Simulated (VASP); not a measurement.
# CsH in VASP: further runs

CsH is run at these levels: r2SCAN; tasks: single point.

Everything below comes from runs of VASP 6.6.1. Logs are shortened: lines on timing, memory, paths and dates and some standing lists are left out, and cuts for length are marked.

## Step 1: The cell of the first run

It takes space group F-43m (No. 216, cubic). Conventional cell: a = 6.851 Å, b = 6.851 Å, c = 6.851 Å, α = 90.00°, β = 90.00°, γ = 90.00°. Cs (site symmetry -43m) has 4 H at 2.97 Å within 3.9 Å. Within 3.9 Å of H (site symmetry -43m) lie 4 Cs at 2.97 Å.

## Step 2: Single point, r2SCAN (strain -2.0%)

Contents of POSCAR:

```
CsH
1.0
    0.0000000000      3.4252711247      3.4252711247
    3.4252711247      0.0000000000      3.4252711247
    3.4252711247      3.4252711247      0.0000000000
Cs H
1 1
Direct
    0.0000000000      0.0000000000      0.0000000000
    0.2500000000      0.2500000000      0.2500000000
```

Contents of INCAR.step1:

```
SYSTEM = CsH
  ALGO = Normal
  EDIFF = 1E-4
  ENCUT = 520
  GGA = PE
  ISMEAR = 0
  LASPH = .True.
  LCHARG = .False.
  LREAL = .False.
  LWAVE = .True.
  NBANDS = 12
  NELM = 80
  PREC = Accurate
  SIGMA = 0.01
```

Contents of INCAR.step2:

```
SYSTEM = CsH
  ALGO = Normal
  EDIFF = 1E-6
  ENCUT = 520
  ISIF = 2
  ISMEAR = 0
  ISTART = 1
  LASPH = .True.
  LCHARG = .False.
  LMIXTAU = .True.
  LREAL = .False.
  LWAVE = .False.
  METAGGA = R2SCAN
  NBANDS = 12
  NELM = 80
  PREC = Accurate
  SIGMA = 0.01
```

Contents of KPOINTS:

```
k-points
0
Gamma
  6 6 6
  0 0 0
```

Potentials or basis: VASP PAW PBE potentials, release 64 (Cs_sv, H).

On the command line:

```
$ cat potpaw_PBE.64/Cs_sv/POTCAR potpaw_PBE.64/H/POTCAR > POTCAR
$ cp INCAR.step1 INCAR
$ mpirun -np 1 vasp_std > vasp.out
$ cp INCAR.step2 INCAR
$ mpirun -np 1 vasp_std > vasp.out
```

OUTCAR:

```text
SYSTEM = CsH
   EDIFF = 1E-6
   ENCUT = 520
   ISIF = 2
   ISMEAR = 0
   ISTART = 1
   LASPH = .True.
   LREAL = .False.
   METAGGA = R2SCAN
   NELM = 80
   PREC = Accurate

 ion  position               nearest neighbor table
   1  0.000  0.000  0.000-
   2  0.250  0.250  0.250-

  LATTYP: Found a face centered cubic cell.
 ALAT       =     6.8505422494

  Lattice vectors:

 A1 = (   0.0000000000,   3.4252711247,   3.4252711247)
 A2 = (   3.4252711247,   0.0000000000,   3.4252711247)
 A3 = (   3.4252711247,   3.4252711247,   0.0000000000)

Analysis of symmetry for initial positions (statically):
=====================================================================
 Subroutine PRICEL returns:
 Original cell was already a primitive cell.

 Routine SETGRP: Setting up the symmetry group for a
 face centered cubic supercell.

 Subroutine GETGRP returns: Found 24 space group operations
 (whereof 24 operations were pure point group operations)
 out of a pool of 48 trial point group operations.

The static configuration has the point symmetry T_d .

Analysis of symmetry for dynamics (positions and initial velocities):
=====================================================================
 Subroutine PRICEL returns:
 Original cell was already a primitive cell.

 Routine SETGRP: Setting up the symmetry group for a
 face centered cubic supercell.

 Subroutine GETGRP returns: Found 24 space group operations
 (whereof 24 operations were pure point group operations)
 out of a pool of 48 trial point group operations.

The dynamic configuration has the point symmetry T_d .

 Subroutine INISYM returns: Found 24 space group operations
 (whereof 24 operations are pure point group operations),
 and found     1 'primitive' translations

----------------------------------------------------------------------------------------

                                     Primitive cell

  volume of cell :      80.3739

  direct lattice vectors                    reciprocal lattice vectors
     0.000000000  3.425271125  3.425271125    -0.145973846  0.145973846  0.145973846
     3.425271125  0.000000000  3.425271125     0.145973846 -0.145973846  0.145973846
     3.425271125  3.425271125  0.000000000     0.145973846  0.145973846 -0.145973846

  length of vectors
     4.844064879  4.844064879  4.844064879     0.252834118  0.252834118  0.252834118

  position of ions in fractional coordinates (direct lattice)
     0.000000000  0.000000000  0.000000000
     0.250000000  0.250000000  0.250000000

  ion indices of the primitive-cell ions
   primitive index   ion index
                 1           1
                 2           2

----------------------------------------------------------------------------------------

 KPOINTS: k-points

Automatic generation of k-mesh.
 Grid dimensions read from file:
 generate k-points for:    6    6    6

 Generating k-lattice:

  Cartesian coordinates                     Fractional coordinates (reciprocal lattice)
    -0.024328974  0.024328974  0.024328974     0.166666667  0.000000000  0.000000000
     0.024328974 -0.024328974  0.024328974     0.000000000  0.166666667  0.000000000
     0.024328974  0.024328974 -0.024328974     0.000000000  0.000000000  0.166666667

  Length of vectors
     0.042139020  0.042139020  0.042139020

  Shift w.r.t. Gamma in fractional coordinates (k-lattice)
     0.000000000  0.000000000  0.000000000

 Subroutine IBZKPT returns following result:
 ===========================================

 Found     16 irreducible k-points:

 Following reciprocal coordinates:
            Coordinates               Weight
  0.000000  0.000000  0.000000      1.000000
  0.166667  0.000000  0.000000      8.000000
  0.333333  0.000000  0.000000      8.000000
  0.500000  0.000000  0.000000      4.000000
  0.166667  0.166667  0.000000      6.000000
  0.333333  0.166667  0.000000     24.000000
[... 8 lines left out ...]
 -0.333333  0.333333  0.166667     24.000000
 -0.333333  0.500000  0.166667     12.000000
   k-points           NKPTS =     16   k-points in BZ     NKDIM =     16   number of bands    NBANDS=     12
   number of dos      NEDOS =    301   number of ions     NIONS =      2
   total plane-waves  NPLWV =  46656
   dimension x,y,z NGX =    36 NGY =   36 NGZ =   36
   dimension x,y,z NGXF=    72 NGYF=   72 NGZF=   72
   ions per type =               1   1
   NGX,Y,Z   is equivalent  to a cutoff of  12.36, 12.36, 12.36 a.u.
   NGXF,Y,Z  is equivalent  to a cutoff of  24.71, 24.71, 24.71 a.u.
 SYSTEM =  CsH
   PREC   = accura    normal or accurate (medium, high low for compatibility)
   ISTART =      1    job   : 0-new  1-cont  2-samecut
   ICHARG =      0    charge: 1-file 2-atom 10-const
   ISPIN  =      1    spin polarized calculation?
   LNONCOLLINEAR =      F non collinear calculations
   LSORBIT =      F    spin-orbit coupling
   LASPH  =      T    aspherical Exc in radial PAW
   ENCUT  =  520.0 eV  38.22 Ry    6.18 a.u.   9.01  9.01  9.01*2*pi/ulx,y,z
   NELM   =     80;   NELMIN=  2; NELMDL=  0     # of ELM steps
   EDIFF  = 0.1E-05   stopping-criterion for ELM
   LREAL  =      F    real-space projection
   EDIFFG = 0.1E-04   stopping-criterion for IOM
   NSW    =      0    number of steps for IOM
   IBRION =     -1    ionic relax: 0-MD 1-quasi-New 2-CG
   NFREE  =      0    steps in history (QN), initial steepest desc. (CG)
   ISIF   =      2    stress and relaxation
   ISYM   =      2    0-nonsym 1-usesym 2-fastsym
   POTIM  = 0.5000    time-step for ionic-motion
   TEBEG  =    0.0;   TEEND  =   0.0 temperature during run
   PSTRESS=    0.0 pullay stress
   NELECT =      10.0000    total number of electrons
   NUPDOWN=      -1.0000    fix difference up-down
   EMIN   =  10.00;   EMAX   =-10.00  energy-range for DOS
   EFERMI =   0.00;   METHOD = LEGACY
   ISMEAR =     0;   SIGMA  =   0.01  broadening in eV -4-tet -1-fermi 0-gaus
   EFERMI_NEDOS =   21; number of points for ismear=-14 and -15
   IALGO  =     38    algorithm
   IMIX   =      4    mixing-type and parameters
     AMIX     =   0.40;   BMIX     =  1.00
     AMIX_MAG =   1.60;   BMIX_MAG =  1.00
  volume/ion in A,a.u.               =      40.19       271.19
  Fermi-wavevector in a.u.,A,eV,Ry     =   0.817278  1.544432  9.087924  0.667944
  Thomas-Fermi vector in A             =   1.927697
   LORBIT       =      0    0 simple, 1 ext, 2 COOP (PROOUT), +10 PAW based schemes
   METAGGA = R2SCAN    functional components
   LHFCALC =     F    Hartree Fock is set to
   AEXX    =    0.0000 exact exchange contribution
   IVDW    =     0    specifies the selected vdW correction
   LEPSILON=     F    determine dielectric tensor
   LRPA    =     F    only Hartree local field effects (RPA)
 non-spin polarized calculation
 Gauss-broadening in eV      SIGMA  =   0.01
  energy-cutoff  :      520.00
  volume of cell :       80.37
 maximum number of plane-waves:      2200
   NGX = 17   NGY = 17   NGZ = 17

 number of electron      10.0000002 magnetization

 Free energy of the ion-electron system (eV)
  ---------------------------------------------------
  ext. energy  EPLUGINS =         0.00000000
  ---------------------------------------------------
  free energy    TOTEN  =       -28.80265495 eV

  energy without entropy =      -28.80265495  energy(sigma->0) =      -28.80265495

 E-fermi :  -0.9839     XC(G=0):  -6.5474

 val. band max:       -1.0377098227   @ k =  -0.3333   0.5000   0.1667
 cond. band min:       2.0627811736   @ k =   0.5000   0.5000   0.0000
 fundamental gap:      3.1004909963
 Fermi energy:        -0.9838771260

 k-point     1 :       0.0000    0.0000    0.0000
  band No.  band energies     occupation
      1     -22.7250      2.00000
      2      -8.9952      2.00000
      3      -8.9952      2.00000
      4      -8.9952      2.00000
      5      -2.1089      2.00000
      6       3.5401      0.00000
      7       4.5860      0.00000
      8       4.5860      0.00000
      9       4.5861      0.00000
     10       6.3239      0.00000
     11       6.3239      0.00000
     12       9.6319      0.00000

 k-point     2 :       0.1667    0.0000    0.0000
  band No.  band energies     occupation
      1     -22.7161      2.00000
      2      -9.1262      2.00000
      3      -9.0096      2.00000
      4      -9.0096      2.00000
      5      -1.8612      2.00000
      6       2.8703      0.00000
      7       4.7478      0.00000
      8       4.7478      0.00000
      9       5.6128      0.00000
     10       6.0569      0.00000
     11       6.0569      0.00000
     12       8.6589      0.00000

 k-point     3 :       0.3333    0.0000    0.0000
  band No.  band energies     occupation
      1     -22.6981      2.00000
      2      -9.3679      2.00000
      3      -9.0381      2.00000
      4      -9.0381      2.00000
      5      -1.4632      2.00000
      6       2.7254      0.00000
      7       4.6465      0.00000
      8       4.6465      0.00000
      9       5.9396      0.00000
     10       6.5584      0.00000
     11       6.5584      0.00000
     12       9.0470      0.00000

 k-point     4 :       0.5000    0.0000    0.0000
  band No.  band energies     occupation
      1     -22.6891      2.00000
      2      -9.4804      2.00000
      3      -9.0522      2.00000
      4      -9.0522      2.00000
      5      -1.3288      2.00000
      6       3.0061      0.00000
      7       4.4829      0.00000
      8       4.4829      0.00000
      9       5.7400      0.00000
     10       7.4500      0.00000
     11       7.4500      0.00000
     12       8.2869      0.00000

 k-point     5 :       0.1667    0.1667    0.0000
  band No.  band energies     occupation
      1     -22.7131      2.00000
      2      -9.1281      2.00000
      3      -9.0347      2.00000
      4      -9.0347      2.00000
      5      -1.7779      2.00000
      6       2.6855      0.00000
      7       4.9132      0.00000
      8       4.9132      0.00000
      9       5.1006      0.00000
     10       6.1102      0.00000
     11       6.5578      0.00000
     12       9.4565      0.00000
[... 108 lines left out ...]
      1     -22.6773      2.00000
      2      -9.4690      2.00000
      3      -9.1502      2.00000
      4      -9.1502      2.00000
      5      -1.0779      2.00000
      6       2.0628      0.00000
      7       3.7308      0.00000
      8       7.3299      0.00000
      9       7.3299      0.00000
     10       7.5081      0.00000
     11       7.8234      0.00000
     12       7.8234      0.00000

 k-point    14 :       0.5000    0.3333    0.1667
  band No.  band energies     occupation
      1     -22.6862      2.00000
      2      -9.3684      2.00000
      3      -9.1816      2.00000
      4      -9.0916      2.00000
      5      -1.1867      2.00000
      6       2.6317      0.00000
      7       3.6235      0.00000
      8       5.3581      0.00000
      9       6.0853      0.00000
     10       7.7476      0.00000
     11       7.7704      0.00000
     12       8.6028      0.00000

 k-point    15 :      -0.3333    0.3333    0.1667
  band No.  band energies     occupation
      1     -22.6802      2.00000
      2      -9.3806      2.00000
      3      -9.2423      2.00000
      4      -9.1156      2.00000
      5      -1.0837      2.00000
      6       2.9296      0.00000
      7       3.4208      0.00000
      8       5.0734      0.00000
      9       6.5658      0.00000
     10       7.6347      0.00000
     11       7.9026      0.00000
     12       8.5447      0.00000

 k-point    16 :      -0.3333    0.5000    0.1667
  band No.  band energies     occupation
      1     -22.6773      2.00000
      2      -9.3995      2.00000
      3      -9.2271      2.00000
      4      -9.1553      2.00000
      5      -1.0377      2.00000
      6       2.5158      0.00000
      7       3.6568      0.00000
      8       5.2398      0.00000
      9       7.5438      0.00000
     10       7.7740      0.00000
     11       7.8186      0.00000
     12       8.1109      0.00000

------------------------ aborting loop because EDIFF is reached ----------------------------------------

  FORCE on cell =-STRESS in cart. coord.  units (eV):
  Direction    XX          YY          ZZ          XY          YZ          ZX
  --------------------------------------------------------------------------------------
  -------------------------------------------------------------------------------------
  Total        0.2280614      0.2280614      0.2280614      0.0000000     -0.0000000      0.0000000
  in kB        4.5461895      4.5461895      4.5461895      0.0000000     -0.0000000      0.0000000
  external PRESSURE =       4.5461895 kB  Pullay stress =       0.0000000 kB

 VOLUME and BASIS-vectors are now :
 -----------------------------------------------------------------------------
  energy-cutoff  :      520.00
  volume of cell :       80.37
      direct lattice vectors                 reciprocal lattice vectors
     0.000000000  3.425271125  3.425271125    -0.145973846  0.145973846  0.145973846
     3.425271125  0.000000000  3.425271125     0.145973846 -0.145973846  0.145973846
     3.425271125  3.425271125  0.000000000     0.145973846  0.145973846 -0.145973846

 POSITION                                       TOTAL-FORCE (eV/Angst)
 -----------------------------------------------------------------------------------
      0.00000      0.00000      0.00000         0.000000      0.000000      0.000000
      1.71264      1.71264      1.71264        -0.000000     -0.000000     -0.000000
 -----------------------------------------------------------------------------------
    total drift:                                0.000000      0.000000      0.000000

  FREE ENERGIE OF THE ION-ELECTRON SYSTEM (eV)
  ---------------------------------------------------
  free  energy   TOTEN  =       -28.8026549484 eV

  energy  without entropy=      -28.8026549484  energy(sigma->0) =      -28.80265495
```

Wall time 24 s (1 thread of Intel Xeon 6975P-C (Granite Rapids), shared host); peak memory 0.21 GiB.

What came out:

```yaml
Free_energy: -28.8027 eV
Pressure: 0.5 GPa
Band_gap_on_the_k_mesh: 3.10 eV (least direct gap 3.14 eV)
```

Caveat: the cell differs from its parent crystal (strain -2.0%); the structure was generated, so it needn't be the stable form of CsH; the PAW data sets were made with another functional, which shifts forces and pressure a little; spin-orbit coupling is left out, which moves the levels of the heavy elements. A k mesh can miss the band edges.

## Step 3: Single point, r2SCAN

This run uses another cell than the first one, of 42.70 Å³/atom.

Contents of POSCAR:

```
CsH
1.0
    0.0000000000      3.4951746170      3.4951746170
    3.4951746170      0.0000000000      3.4951746170
    3.4951746170      3.4951746170      0.0000000000
Cs H
1 1
Direct
    0.0000000000      0.0000000000      0.0000000000
    0.2500000000      0.2500000000      0.2500000000
```

Contents of INCAR.step1:

```
SYSTEM = CsH
ALGO = Normal
EDIFF = 1E-4
ENCUT = 520
GGA = PE
ISMEAR = 0
LASPH = .TRUE.
LCHARG = .FALSE.
LREAL = .FALSE.
LWAVE = .TRUE.
NBANDS = 12
NELM = 100
PREC = Accurate
SIGMA = 0.01
```

Contents of INCAR.step2:

```
SYSTEM = CsH
ALGO = Normal
EDIFF = 1E-6
ENCUT = 520
ISIF = 2
ISMEAR = 0
ISTART = 1
LASPH = .TRUE.
LCHARG = .FALSE.
LMIXTAU = .TRUE.
LREAL = .FALSE.
LWAVE = .FALSE.
METAGGA = R2SCAN
NBANDS = 12
NELM = 100
PREC = Accurate
SIGMA = 0.01
```

Contents of KPOINTS:

```
k-points
0
G
  6 6 6
  0 0 0
```

Potentials or basis: VASP PAW PBE potentials, release 64 (Cs_sv, H).

On the command line:

```
$ cat potpaw_PBE.64/Cs_sv/POTCAR potpaw_PBE.64/H/POTCAR > POTCAR
$ cp INCAR.step1 INCAR
$ mpirun -np 1 vasp_std > vasp.out
$ cp INCAR.step2 INCAR
$ mpirun -np 1 vasp_std > vasp.out
```

OUTCAR:

```text
SYSTEM = CsH
   EDIFF = 1E-6
   ENCUT = 520
   ISIF = 2
   ISMEAR = 0
   ISTART = 1
   LASPH = .TRUE.
   LREAL = .FALSE.
   METAGGA = R2SCAN
   NELM = 100
   PREC = Accurate

 ion  position               nearest neighbor table
   1  0.000  0.000  0.000-
   2  0.250  0.250  0.250-

  LATTYP: Found a face centered cubic cell.
 ALAT       =     6.9903492340

  Lattice vectors:

 A1 = (   0.0000000000,   3.4951746170,   3.4951746170)
 A2 = (   3.4951746170,   0.0000000000,   3.4951746170)
 A3 = (   3.4951746170,   3.4951746170,   0.0000000000)

Analysis of symmetry for initial positions (statically):
=====================================================================
 Subroutine PRICEL returns:
 Original cell was already a primitive cell.

 Routine SETGRP: Setting up the symmetry group for a
 face centered cubic supercell.

 Subroutine GETGRP returns: Found 24 space group operations
 (whereof 24 operations were pure point group operations)
 out of a pool of 48 trial point group operations.

The static configuration has the point symmetry T_d .
[... 162 lines left out ...]
      1     -22.9662      2.00000
      2      -9.2641      2.00000
      3      -9.2641      2.00000
      4      -9.2641      2.00000
      5      -2.2210      2.00000
      6       3.2701      0.00000
      7       4.3623      0.00000
      8       4.3623      0.00000
      9       4.3623      0.00000
     10       6.0062      0.00000
     11       6.0062      0.00000
     12       9.2304      0.00000
[... 211 lines left out ...]
 k-point    16 :      -0.3333    0.5000    0.1667
  band No.  band energies     occupation
      1     -22.9299      2.00000
      2      -9.5963      2.00000
      3      -9.4555      2.00000
      4      -9.3965      2.00000
      5      -1.2148      2.00000
      6       2.3609      0.00000
      7       3.4087      0.00000
      8       4.9207      0.00000
      9       7.1004      0.00000
     10       7.3617      0.00000
     11       7.3903      0.00000
     12       7.6136      0.00000

------------------------ aborting loop because EDIFF is reached ----------------------------------------

  FORCE on cell =-STRESS in cart. coord.  units (eV):
  Direction    XX          YY          ZZ          XY          YZ          ZX
  --------------------------------------------------------------------------------------
  -------------------------------------------------------------------------------------
  Total        0.0067435      0.0067435      0.0067435     -0.0000000     -0.0000000      0.0000000
  in kB        0.1265191      0.1265191      0.1265191     -0.0000000     -0.0000000      0.0000000
  external PRESSURE =       0.1265191 kB  Pullay stress =       0.0000000 kB

 VOLUME and BASIS-vectors are now :
 -----------------------------------------------------------------------------
  energy-cutoff  :      520.00
  volume of cell :       85.40
      direct lattice vectors                 reciprocal lattice vectors
     0.000000000  3.495174617  3.495174617    -0.143054369  0.143054369  0.143054369
     3.495174617  0.000000000  3.495174617     0.143054369 -0.143054369  0.143054369
     3.495174617  3.495174617  0.000000000     0.143054369  0.143054369 -0.143054369

 POSITION                                       TOTAL-FORCE (eV/Angst)
 -----------------------------------------------------------------------------------
      0.00000      0.00000      0.00000         0.000000     -0.000000      0.000000
      1.74759      1.74759      1.74759        -0.000000      0.000000     -0.000000
 -----------------------------------------------------------------------------------
    total drift:                               -0.000000     -0.000000     -0.000000

  FREE ENERGIE OF THE ION-ELECTRON SYSTEM (eV)
  ---------------------------------------------------
  free  energy   TOTEN  =       -28.8106292015 eV

  energy  without entropy=      -28.8106292015  energy(sigma->0) =      -28.81062920
```

Run time: 33 s. Hardware: 1 thread of Intel Xeon 6975P-C (Granite Rapids), shared host; peak memory 0.26 GiB.

Results:

```yaml
Free_energy: -28.8106 eV
Pressure: 0.0 GPa
Band_gap_on_the_k_mesh: 3.15 eV (least direct gap 3.18 eV)
```

Caveat: the structure was generated, so it needn't be the stable form of CsH; the PAW data sets were made with another functional, which shifts forces and pressure a little; spin-orbit coupling is left out, which moves the levels of the heavy elements. A k mesh can miss the band edges.

[end of part 1 of 2]
